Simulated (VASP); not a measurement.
# HI2O (P1) in VASP: single point with RPBE

Aim: the single point of HI2O with RPBE.

Everything below comes from runs of VASP 6.6.1. Logs are shortened: lines on timing, memory, paths and dates and some standing lists are left out, and cuts for length are marked.

## Step 1: The cell of the first run

The typed cell holds 8 atoms: a = 3.634 Å, b = 7.457 Å, c = 7.041 Å, α = 74.84°, β = 90.20°, γ = 103.96°.

## Step 2: Single point, RPBE

Contents of POSCAR:

```
HI2O
1.0
    0.0045863700      3.6338995300      0.0078823600
    7.2342868700     -1.8078644400     -0.0160438500
    1.8793957300     -0.0123485300     -6.7855953900
H I O
2 4 2
Direct
    0.9991400000      0.9925800000      0.7057660000
    0.9823180000      0.0032390000      0.2888160000
    0.1738930000      0.2669790000      0.9328860000
    0.8712730000      0.7516530000      0.0705100000
    0.1373270000      0.3153250000      0.4144660000
    0.8196820000      0.6971990000      0.5793760000
    0.5061330000      0.9947090000      0.6997920000
    0.5113550000      0.9952180000      0.2854160000
```

Contents of INCAR.step1:

```
ALGO = Normal
EDIFF = 1E-6
ENCUT = 520
GGA = RP
GGA_COMPAT = F
ISIF = 2
ISMEAR = -5
LASPH = T
LCHARG = T
LORBIT = 11
LREAL = F
LWAVE = F
NBANDS = 31
NEDOS = 2001
NELM = 120
PREC = Accurate
SIGMA = 0.1
```

Contents of KPOINTS.step1:

```
k-points
0
Gamma
  5 3 3
```

Contents of INCAR.step2:

```
ALGO = Normal
EDIFF = 1E-6
ENCUT = 520
GGA = RP
GGA_COMPAT = F
ICHARG = 11
ISIF = 2
ISMEAR = -5
LASPH = T
LCHARG = F
LORBIT = 11
LREAL = F
LWAVE = F
NEDOS = 2001
NELM = 120
PREC = Accurate
SIGMA = 0.1
```

Contents of KPOINTS.step2:

```
k-points
0
Gamma
  8 5 5
```

Potentials or basis: VASP PAW PBE potentials, release 64 (H, I, O).

Started as:

```
$ cat potpaw_PBE.64/H/POTCAR potpaw_PBE.64/I/POTCAR potpaw_PBE.64/O/POTCAR > POTCAR
$ cp INCAR.step1 INCAR
$ cp KPOINTS.step1 KPOINTS
$ mpirun -np 1 vasp_std > vasp.out
$ cp INCAR.step2 INCAR
$ cp KPOINTS.step2 KPOINTS
$ mpirun -np 1 vasp_std > vasp.out
```

OUTCAR:

```text
EDIFF = 1E-6
   ENCUT = 520
   GGA = RP
   ICHARG = 11
   ISIF = 2
   ISMEAR = -5
   LASPH = T
   LORBIT = 11
   LREAL = F
   NELM = 120
   PREC = Accurate

 ion  position               nearest neighbor table
   1  0.999  0.993  0.706-
   2  0.982  0.003  0.289-
   3  0.174  0.267  0.933-   5 3.51
   4  0.871  0.752  0.071-   6 3.50
   5  0.137  0.315  0.414-   3 3.51
   6  0.820  0.697  0.579-   4 3.50
   7  0.506  0.995  0.700-
   8  0.511  0.995  0.285-

  LATTYP: Found a triclinic cell.
 ALAT       =     7.4567779742
 B/A-ratio  =     0.9442502193
 C/A-ratio  =     0.4873299146
 COS(alpha) =     0.0035073131
 COS(beta)  =     0.2412252502
 COS(gamma) =     0.2614537977

  Lattice vectors:

 A1 = (  -7.2342868700,   1.8078644400,   0.0160438500)
 A2 = (  -1.8793957300,   0.0123485300,   6.7855953900)
 A3 = (   0.0045863700,   3.6338995300,   0.0078823600)

Analysis of symmetry for initial positions (statically):
=====================================================================
 Subroutine PRICEL returns:
 Original cell was already a primitive cell.

 Routine SETGRP: Setting up the symmetry group for a
 triclinic supercell.

 Subroutine GETGRP returns: Found  1 space group operations
 (whereof  1 operations were pure point group operations)
 out of a pool of  2 trial point group operations.

The static configuration has the point symmetry C_1 .

Analysis of symmetry for dynamics (positions and initial velocities):
=====================================================================
 Subroutine PRICEL returns:
 Original cell was already a primitive cell.

 Routine SETGRP: Setting up the symmetry group for a
 triclinic supercell.

 Subroutine GETGRP returns: Found  1 space group operations
 (whereof  1 operations were pure point group operations)
 out of a pool of  2 trial point group operations.

The dynamic configuration has the point symmetry C_1 .

 Subroutine INISYM returns: Found  1 space group operations
 (whereof  1 operations are pure point group operations),
 and found     1 'primitive' translations

----------------------------------------------------------------------------------------

                                     Primitive cell

  volume of cell :     178.3571

  direct lattice vectors                    reciprocal lattice vectors
     0.004586370  3.633899530  0.007882360     0.068779104  0.275059433  0.018549083
     7.234286870 -1.807864440 -0.016043850     0.138251185 -0.000257547  0.038291683
     1.879395730 -0.012348530 -6.785595390    -0.000246985  0.000320127 -0.147439993

  length of vectors
     3.633910973  7.456777974  7.041064237     0.284134343  0.143456299  0.147440547

  position of ions in fractional coordinates (direct lattice)
     0.999140000  0.992580000  0.705766000
     0.982318000  0.003239000  0.288816000
     0.173893000  0.266979000  0.932886000
     0.871273000  0.751653000  0.070510000
     0.137327000  0.315325000  0.414466000
     0.819682000  0.697199000  0.579376000
     0.506133000  0.994709000  0.699792000
     0.511355000  0.995218000  0.285416000

  ion indices of the primitive-cell ions
   primitive index   ion index
                 1           1
                 2           2
                 3           3
                 4           4
                 5           5
                 6           6
                 7           7
                 8           8

----------------------------------------------------------------------------------------

 KPOINTS: k-points

Automatic generation of k-mesh.
 Grid dimensions read from file:
 generate k-points for:    8    5    5

 Generating k-lattice:

  Cartesian coordinates                     Fractional coordinates (reciprocal lattice)
     0.008597388  0.034382429  0.002318635     0.125000000  0.000000000 -0.000000000
     0.027650237 -0.000051509  0.007658337    -0.000000000  0.200000000  0.000000000
    -0.000049397  0.000064025 -0.029487999    -0.000000000  0.000000000  0.200000000

  Length of vectors
     0.035516793  0.028691260  0.029488109

  Shift w.r.t. Gamma in fractional coordinates (k-lattice)
     0.000000000  0.000000000  0.000000000

 TETIRR: Found    598 inequivalent tetrahedra from     1200

 Subroutine IBZKPT returns following result:
 ===========================================

 Found    101 irreducible k-points:

 Following reciprocal coordinates:
            Coordinates               Weight
  0.000000  0.000000  0.000000      1.000000
  0.125000 -0.000000  0.000000      2.000000
  0.250000 -0.000000  0.000000      2.000000
  0.375000 -0.000000  0.000000      2.000000
  0.500000 -0.000000  0.000000      1.000000
  0.000000  0.200000 -0.000000      2.000000
[... 16 lines left out ...]
  0.125000  0.000000  0.200000      2.000000
  0.250000  0.000000  0.200000      2.000000
 [... further k-points ...]
   k-points           NKPTS =    101   k-points in BZ     NKDIM =    101   number of bands    NBANDS=     26
   number of dos      NEDOS =   2001   number of ions     NIONS =      8
   total plane-waves  NPLWV =  84672
   dimension x,y,z NGX =    28 NGY =   56 NGZ =   54
   dimension x,y,z NGXF=    56 NGYF=  112 NGZF=  108
   ions per type =               2   4   2
   NGX,Y,Z   is equivalent  to a cutoff of  12.81, 12.48, 12.75 a.u.
   NGXF,Y,Z  is equivalent  to a cutoff of  25.62, 24.97, 25.50 a.u.
 SYSTEM =  unknown system
   PREC   = accura    normal or accurate (medium, high low for compatibility)
   ISTART =      0    job   : 0-new  1-cont  2-samecut
   ICHARG =     11    charge: 1-file 2-atom 10-const
   ISPIN  =      1    spin polarized calculation?
   LNONCOLLINEAR =      F non collinear calculations
   LSORBIT =      F    spin-orbit coupling
   LASPH  =      T    aspherical Exc in radial PAW
   ENCUT  =  520.0 eV  38.22 Ry    6.18 a.u.   6.76 13.86 13.09*2*pi/ulx,y,z
   NELM   =    120;   NELMIN=  2; NELMDL=  0     # of ELM steps
   EDIFF  = 0.1E-05   stopping-criterion for ELM
   LREAL  =      F    real-space projection
   EDIFFG = 0.1E-04   stopping-criterion for IOM
   NSW    =      0    number of steps for IOM
   IBRION =     -1    ionic relax: 0-MD 1-quasi-New 2-CG
   NFREE  =      0    steps in history (QN), initial steepest desc. (CG)
   ISIF   =      2    stress and relaxation
   ISYM   =      2    0-nonsym 1-usesym 2-fastsym
   POTIM  = 0.5000    time-step for ionic-motion
   TEBEG  =    0.0;   TEEND  =   0.0 temperature during run
   PSTRESS=    0.0 pullay stress
   NELECT =      42.0000    total number of electrons
   NUPDOWN=      -1.0000    fix difference up-down
   EMIN   =  10.00;   EMAX   =-10.00  energy-range for DOS
   EFERMI =   0.00;   METHOD = LEGACY
   ISMEAR =    -5;   SIGMA  =   0.10  broadening in eV -4-tet -1-fermi 0-gaus
   EFERMI_NEDOS =   21; number of points for ismear=-14 and -15
   IALGO  =     38    algorithm
   IMIX   =      4    mixing-type and parameters
     AMIX     =   0.40;   BMIX     =  1.00
     AMIX_MAG =   1.60;   BMIX_MAG =  1.00
  volume/ion in A,a.u.               =      22.29       150.45
  Fermi-wavevector in a.u.,A,eV,Ry     =   1.010946  1.910410 13.905307  1.022011
  Thomas-Fermi vector in A             =   2.143966
   LORBIT       =     11    0 simple, 1 ext, 2 COOP (PROOUT), +10 PAW based schemes
   GGA     = RP    functional components
   LHFCALC =     F    Hartree Fock is set to
   AEXX    =    0.0000 exact exchange contribution
   IVDW    =     0    specifies the selected vdW correction
   LEPSILON=     F    determine dielectric tensor
   LRPA    =     F    only Hartree local field effects (RPA)
 non-spin polarized calculation
 Fermi weights with tetrahedron method with Bloechl corrections
  energy-cutoff  :      520.00
  volume of cell :      178.36
 maximum number of plane-waves:      4824

 number of electron      42.0000002 magnetization

 Free energy of the ion-electron system (eV)
  ---------------------------------------------------
  ext. energy  EPLUGINS =         0.00000000
  ---------------------------------------------------
  free energy    TOTEN  =       -13.02050861 eV

  energy without entropy =      -13.02050861  energy(sigma->0) =      -13.02050861

 E-fermi :   3.1484     XC(G=0):  -8.8813

 val. band max:        3.1950289171   @ k =   0.0000  -0.4000   0.4000
 cond. band min:       3.0897695395   @ k =   0.3750  -0.0000   0.4000
 fundamental gap:     -0.1052593776
 Fermi energy:         3.1484356550

 k-point     1 :       0.0000    0.0000    0.0000
  band No.  band energies     occupation
      1     -13.1804      2.00000
      2     -12.8937      2.00000
      3      -9.7104      2.00000
      4      -9.1326      2.00000
      5      -8.8987      2.00000
      6      -8.7017      2.00000
[... 18 lines left out ...]
     25       4.1871      0.00000
     26       4.5168      0.00000

 k-point     2 :       0.1250   -0.0000    0.0000
  band No.  band energies     occupation
      1     -13.1414      2.00000
      2     -12.8677      2.00000
      3      -9.6503      2.00000
      4      -9.0786      2.00000
      5      -8.8282      2.00000
      6      -8.6257      2.00000
[... 18 lines left out ...]
     25       4.7301      0.00000
[... 608 lines left out ...]
     25       4.8081      0.00000
     26       5.2411      0.00000

 k-point    24 :       0.2500    0.0000    0.2000
  band No.  band energies     occupation
      1     -13.0360      2.00000
      2     -12.8124      2.00000
      3      -9.4355      2.00000
      4      -8.9105      2.00000
      5      -8.6923      2.00000
      6      -8.5230      2.00000
[... 18 lines left out ...]
     25       5.9493      0.00000
     26       6.2743      0.00000

 [... further k-points ...]
[... 5 lines left out ...]
  --------------------------------------------------------------------------------------
  -------------------------------------------------------------------------------------
  Total        1.7323968    -14.1190572     -0.7123435      0.9593385      0.3450016      0.7230816
  in kB       15.5620806   -126.8311649     -6.3989652      8.6177157      3.0991411      6.4954254
  external PRESSURE =     -39.2226832 kB  Pullay stress =       0.0000000 kB

 VOLUME and BASIS-vectors are now :
 -----------------------------------------------------------------------------
  energy-cutoff  :      520.00
  volume of cell :      178.36
      direct lattice vectors                 reciprocal lattice vectors
     0.004586370  3.633899530  0.007882360     0.068779104  0.275059433  0.018549083
     7.234286870 -1.807864440 -0.016043850     0.138251185 -0.000257547  0.038291683
     1.879395730 -0.012348530 -6.785595390    -0.000246985  0.000320127 -0.147439993

 POSITION                                       TOTAL-FORCE (eV/Angst)
 -----------------------------------------------------------------------------------
      8.51160      1.82761     -4.79709        -0.067621     -0.323494      0.135306
      0.57074      3.56022     -1.95210        -0.000858     -1.753687     -0.043649
      3.68546      0.13773     -6.33310         0.245695      0.090727      0.040696
      5.57419      1.80636     -0.48364        -0.200097     -0.069606      0.001588
      3.06073     -0.07615     -2.81638        -0.177696     -0.087305     -0.114040
      6.13637      1.71105     -3.93614         0.244178     -0.228938      0.054001
      8.51352      0.03230     -4.76047         0.000160      0.525422     -0.201371
      7.73845      0.05547     -1.94865        -0.043761      1.846881      0.127470
 -----------------------------------------------------------------------------------
    total drift:                               -0.008900      0.003775     -0.002239

  FREE ENERGIE OF THE ION-ELECTRON SYSTEM (eV)
  ---------------------------------------------------
  free  energy   TOTEN  =       -13.0205086070 eV

  energy  without entropy=      -13.0205086070  energy(sigma->0) =      -13.02050861

 total charge

# of ion       s       p       d       tot
------------------------------------------
    1        0.299   0.011   0.000   0.311
    2        0.305   0.012   0.000   0.317
    3        1.551   2.555   0.019   4.125
    4        1.554   2.558   0.021   4.133
    5        1.555   2.526   0.022   4.103
    6        1.559   2.525   0.026   4.110
    7        1.617   3.100   0.000   4.716
    8        1.617   3.099   0.000   4.715
--------------------------------------------------
tot         10.056  16.386   0.087  26.529
```

It took 12 min on 1 thread of Intel Xeon 8259CL, shared host; peak memory 0.54 GiB.

What came out:

```yaml
Valence_electrons_inside_the_program's_atomic_spheres: H 0.31, 0.32; I 4.12, 4.13, 4.10, 4.11; O 4.72, 4.71
```

Caveat: the PAW data sets were made with another functional, which shifts forces and pressure a little; spin-orbit coupling is left out, which moves the levels of the heavy elements; tetrahedron occupations give inexact forces and stress in metals.
